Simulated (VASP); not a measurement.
# Zr (P6_3/mmc) in VASP: electric field gradients with PBEsol

Aim: the electric field gradients of Zr with PBEsol.

Program: VASP 6.6.1. These are calculated values, not measurements. Logs are shortened: lines on timing, memory, paths and dates and some standing lists are left out, and cuts for length are marked.

## 1. The cell of the first run

Symmetry: P6_3/mmc, No. 194, hexagonal system. The conventional cell has a = 3.232 Å, b = 3.232 Å, c = 5.147 Å, α = 90.00°, β = 90.00°, γ = 120.00°. Within 4.2 Å of Zr (site symmetry -6m2) lie 12 Zr at 3.18 to 3.23 Å.

## 2. Electric field gradients, PBEsol

File INCAR:

```
PREC = Accurate
ENCUT = 400
EDIFF = 1E-8
ISMEAR = -1
SIGMA = 0.05
LREAL = False
LASPH = True
NELM = 120
ALGO = Normal
ISIF = 2
LWAVE = False
LCHARG = False
GGA = PS
LEFG = True
NBANDS = 19
GGA_COMPAT = False
```

File KPOINTS:

```
regular mesh
0
Gamma
  19 19 11
```

File POSCAR:

```
Zr
1.0
    3.2320000000      0.0000000000      0.0000000000
   -1.6160000000      2.7989941050      0.0000000000
    0.0000000000      0.0000000000      5.1470000000
Zr
2
Direct
    0.3333333333      0.6666666667      0.2500000000
    0.6666666667      0.3333333333      0.7500000000
```

Potentials or basis: VASP PAW PBE potentials, release 64 (Zr_sv).

Started as:

```bash
cat potpaw_PBE.64/Zr_sv/POTCAR > POTCAR
mpirun -np 1 vasp_std > vasp.out
```

OUTCAR:

```text
PREC = Accurate
   ENCUT = 400
   EDIFF = 1E-8
   ISMEAR = -1
   LREAL = False
   LASPH = True
   NELM = 120
   ISIF = 2
   GGA = PS

 ion  position               nearest neighbor table
   1  0.333  0.667  0.250-   2 3.18   2 3.18   2 3.18   2 3.18   2 3.18   2 3.18
   2  0.667  0.333  0.750-   1 3.18   1 3.18   1 3.18   1 3.18   1 3.18   1 3.18

  LATTYP: Found a hexagonal cell.
 ALAT       =     3.2320000000
 C/A-ratio  =     1.5925123762

  Lattice vectors:

 A1 = (   3.2320000000,   0.0000000000,   0.0000000000)
 A2 = (  -1.6160000000,   2.7989941050,   0.0000000000)
 A3 = (   0.0000000000,   0.0000000000,   5.1470000000)

Analysis of symmetry for initial positions (statically):
=====================================================================
 Subroutine PRICEL returns:
 Original cell was already a primitive cell.

 Routine SETGRP: Setting up the symmetry group for a
 hexagonal supercell.

 Subroutine GETGRP returns: Found 24 space group operations
 (whereof 12 operations were pure point group operations)
 out of a pool of 24 trial point group operations.

The static configuration has the point symmetry D_3d.
 The point group associated with its full space group is D_6h.

Analysis of symmetry for dynamics (positions and initial velocities):
=====================================================================
 Subroutine PRICEL returns:
 Original cell was already a primitive cell.

 Routine SETGRP: Setting up the symmetry group for a
 hexagonal supercell.

 Subroutine GETGRP returns: Found 24 space group operations
 (whereof 12 operations were pure point group operations)
 out of a pool of 24 trial point group operations.

The dynamic configuration has the point symmetry D_3d.
 The point group associated with its full space group is D_6h.

 Subroutine INISYM returns: Found 24 space group operations
 (whereof 12 operations are pure point group operations),
 and found     1 'primitive' translations

----------------------------------------------------------------------------------------

                                     Primitive cell

  volume of cell :      46.5616

  direct lattice vectors                    reciprocal lattice vectors
     3.232000000  0.000000000  0.000000000     0.309405941  0.178635603  0.000000000
    -1.616000000  2.798994105  0.000000000     0.000000000  0.357271206  0.000000000
     0.000000000  0.000000000  5.147000000     0.000000000  0.000000000  0.194287935

  length of vectors
     3.232000000  3.232000000  5.147000000     0.357271206  0.357271206  0.194287935

  position of ions in fractional coordinates (direct lattice)
     0.333333333  0.666666667  0.250000000
     0.666666667  0.333333333  0.750000000

  ion indices of the primitive-cell ions
   primitive index   ion index
                 1           1
                 2           2

----------------------------------------------------------------------------------------

 KPOINTS: regular mesh

Automatic generation of k-mesh.
 Grid dimensions read from file:
 generate k-points for:   19   19   11

 Generating k-lattice:

  Cartesian coordinates                     Fractional coordinates (reciprocal lattice)
     0.016284523  0.009401874  0.000000000     0.052631579 -0.000000000  0.000000000
     0.000000000  0.018803748  0.000000000     0.000000000  0.052631579  0.000000000
     0.000000000  0.000000000  0.017662540     0.000000000  0.000000000  0.090909091

  Length of vectors
     0.018803748  0.018803748  0.017662540

  Shift w.r.t. Gamma in fractional coordinates (k-lattice)
     0.000000000  0.000000000  0.000000000

 Subroutine IBZKPT returns following result:
 ===========================================

 Found    240 irreducible k-points:

 Following reciprocal coordinates:
            Coordinates               Weight
  0.000000  0.000000  0.000000      1.000000
  0.052632  0.000000  0.000000      6.000000
  0.105263  0.000000  0.000000      6.000000
  0.157895  0.000000  0.000000      6.000000
  0.210526 -0.000000  0.000000      6.000000
  0.263158  0.000000  0.000000      6.000000
[... 16 lines left out ...]
  0.263158  0.105263  0.000000     12.000000
  0.315789  0.105263  0.000000     12.000000
 [... further k-points ...]
   k-points           NKPTS =    240   k-points in BZ     NKDIM =    240   number of bands    NBANDS=     19
   number of dos      NEDOS =    301   number of ions     NIONS =      2
   total plane-waves  NPLWV =  20736
   dimension x,y,z NGX =    24 NGY =   24 NGZ =   36
   dimension x,y,z NGXF=    48 NGYF=   48 NGZF=   72
   ions per type =               2
   NGX,Y,Z   is equivalent  to a cutoff of  12.34, 12.34, 11.63 a.u.
   NGXF,Y,Z  is equivalent  to a cutoff of  24.69, 24.69, 23.26 a.u.
 SYSTEM =  unknown system
   PREC   = accura    normal or accurate (medium, high low for compatibility)
   ISTART =      0    job   : 0-new  1-cont  2-samecut
   ICHARG =      2    charge: 1-file 2-atom 10-const
   ISPIN  =      1    spin polarized calculation?
   LNONCOLLINEAR =      F non collinear calculations
   LSORBIT =      F    spin-orbit coupling
   LASPH  =      T    aspherical Exc in radial PAW
   ENCUT  =  400.0 eV  29.40 Ry    5.42 a.u.   5.27  5.27  8.39*2*pi/ulx,y,z
   NELM   =    120;   NELMIN=  2; NELMDL= -5     # of ELM steps
   EDIFF  = 0.1E-07   stopping-criterion for ELM
   LREAL  =      F    real-space projection
   EDIFFG = 0.1E-06   stopping-criterion for IOM
   NSW    =      0    number of steps for IOM
   IBRION =     -1    ionic relax: 0-MD 1-quasi-New 2-CG
   NFREE  =      0    steps in history (QN), initial steepest desc. (CG)
   ISIF   =      2    stress and relaxation
   ISYM   =      2    0-nonsym 1-usesym 2-fastsym
   POTIM  = 0.5000    time-step for ionic-motion
   TEBEG  =    0.0;   TEEND  =   0.0 temperature during run
   PSTRESS=    0.0 pullay stress
   NELECT =      24.0000    total number of electrons
   NUPDOWN=      -1.0000    fix difference up-down
   EMIN   =  10.00;   EMAX   =-10.00  energy-range for DOS
   EFERMI =   0.00;   METHOD = LEGACY
   ISMEAR =    -1;   SIGMA  =   0.05  broadening in eV -4-tet -1-fermi 0-gaus
   EFERMI_NEDOS =   21; number of points for ismear=-14 and -15
   IALGO  =     38    algorithm
   IMIX   =      4    mixing-type and parameters
     AMIX     =   0.40;   BMIX     =  1.00
     AMIX_MAG =   1.60;   BMIX_MAG =  1.00
  volume/ion in A,a.u.               =      23.28       157.11
  Fermi-wavevector in a.u.,A,eV,Ry     =   1.312611  2.480475 23.442130  1.722948
  Thomas-Fermi vector in A             =   2.442991
   LORBIT       =      0    0 simple, 1 ext, 2 COOP (PROOUT), +10 PAW based schemes
   GGA     = PS    functional components
   LHFCALC =     F    Hartree Fock is set to
   AEXX    =    0.0000 exact exchange contribution
   IVDW    =     0    specifies the selected vdW correction
   LEPSILON=     F    determine dielectric tensor
   LRPA    =     F    only Hartree local field effects (RPA)
 non-spin polarized calculation
  energy-cutoff  :      400.00
  volume of cell :       46.56
 maximum number of plane-waves:       860
 NGX is ok and might be reduce to    24

 number of electron      24.0000000 magnetization

 Free energy of the ion-electron system (eV)
  ---------------------------------------------------
  ext. energy  EPLUGINS =         0.00000000
  ---------------------------------------------------
  free energy    TOTEN  =       -18.15277814 eV

  energy without entropy =      -18.13593166  energy(sigma->0) =      -18.14435490

 E-fermi :   8.8720     XC(G=0): -11.2021

 val. band max:        8.8715883397   @ k =   0.1053   0.0526   0.0000
 cond. band min:       8.8770245131   @ k =   0.0000   0.0000   0.4545
 fundamental gap:      0.0054361734
 Fermi energy:         8.8720246027

 k-point     1 :       0.0000    0.0000    0.0000
  band No.  band energies     occupation
      1     -39.8690      2.00000
      2     -39.7127      2.00000
      3     -18.4250      2.00000
      4     -17.5454      2.00000
      5     -17.5454      2.00000
      6     -17.4066      2.00000
[... 11 lines left out ...]
     18      10.9937      0.00000
     19      13.3089      0.00000
[... 485 lines left out ...]
 k-point    24 :       0.3158    0.1053    0.0000
  band No.  band energies     occupation
      1     -39.7539      2.00000
      2     -39.6801      2.00000
      3     -18.1195      2.00000
      4     -18.0748      2.00000
      5     -17.9776      2.00000
      6     -17.7490      2.00000
[... 11 lines left out ...]
     18      13.7900      0.00000
     19      13.9633      0.00000

 [... further k-points ...]

------------------------ aborting loop because EDIFF is reached ----------------------------------------

  FORCE on cell =-STRESS in cart. coord.  units (eV):
  Direction    XX          YY          ZZ          XY          YZ          ZX
  --------------------------------------------------------------------------------------
  -------------------------------------------------------------------------------------
  Total       -1.0406751     -1.0406751     -0.9197806      0.0000000      0.0000000      0.0000000
  in kB      -35.8094974    -35.8094974    -31.6495360      0.0000000      0.0000000      0.0000000
  external PRESSURE =     -34.4228436 kB  Pullay stress =       0.0000000 kB

 VOLUME and BASIS-vectors are now :
 -----------------------------------------------------------------------------
  energy-cutoff  :      400.00
  volume of cell :       46.56
      direct lattice vectors                 reciprocal lattice vectors
     3.232000000  0.000000000  0.000000000     0.309405941  0.178635603  0.000000000
    -1.616000000  2.798994105  0.000000000     0.000000000  0.357271206  0.000000000
     0.000000000  0.000000000  5.147000000     0.000000000  0.000000000  0.194287935

 POSITION                                       TOTAL-FORCE (eV/Angst)
 -----------------------------------------------------------------------------------
     -0.00000      1.86600      1.28675        -0.000000      0.000000      0.000000
      1.61600      0.93300      3.86025         0.000000      0.000000      0.000000
 -----------------------------------------------------------------------------------
    total drift:                               -0.000000      0.000000     -0.000000

  FREE ENERGIE OF THE ION-ELECTRON SYSTEM (eV)
  ---------------------------------------------------
  free  energy   TOTEN  =       -18.1527781417 eV

  energy  without entropy=      -18.1359316615  energy(sigma->0) =      -18.14435490

 Electric field gradients (V/A^2)
---------------------------------------------------------------------
 ion       V_xx      V_yy      V_zz      V_xy      V_xz      V_yz
---------------------------------------------------------------------
   1     -21.377   -21.377    42.753     0.000     0.000    -0.000
   2     -21.377   -21.377    42.753     0.000    -0.000     0.000
---------------------------------------------------------------------

 Electric field gradients after diagonalization (V/A^2)
 (convention: |V_zz| > |V_xx| > |V_yy|)
----------------------------------------------------------------------
 ion       V_xx      V_yy      V_zz     asymmetry (V_yy - V_xx)/ V_zz
----------------------------------------------------------------------
   1     -21.377   -21.377    42.753       0.000
   2     -21.377   -21.377    42.753       0.000
----------------------------------------------------------------------

           NMR quadrupolar parameters

 Cq : quadrupolar parameter    Cq=e*Q*V_zz/h
 eta: asymmetry parameters     (V_yy - V_xx)/ V_zz
 Q  : nuclear electric quadrupole moment in mb (millibarn)
----------------------------------------------------------------------
 ion       Cq(MHz)       eta       Q (mb)
----------------------------------------------------------------------
   1       0.103       0.000       1.000
   2       0.103       0.000       1.000
----------------------------------------------------------------------
```

Wall time 1.8 min (1 thread of Intel Xeon 8481C, shared host); peak memory 0.24 GiB.

What came out:

- Free energy: -18.1528 eV
- Pressure: -3.4 GPa
- Band gap on the k mesh: zero (bands 12 and 13 overlap by 1.17 eV)
- Largest electric field gradient by atom: Zr +42.8 V/Å²

Stress tensor (GPa, compression positive):
```
-3.58  0.00  0.00
 0.00 -3.58  0.00
 0.00  0.00 -3.16
```

Electric field gradients, principal values (V/Å²):
```
atom    least   middle  greatest (by size)
1 Zr  -21.377  -21.377              42.753
2 Zr  -21.377  -21.377              42.753
```

Caveat: the cell stands under tension; without QUAD_EFG the Cq values of the log hold for a quadrupole moment of 1 mb, not for the nuclei; the PAW data sets were made with another functional, which shifts forces and pressure a little.
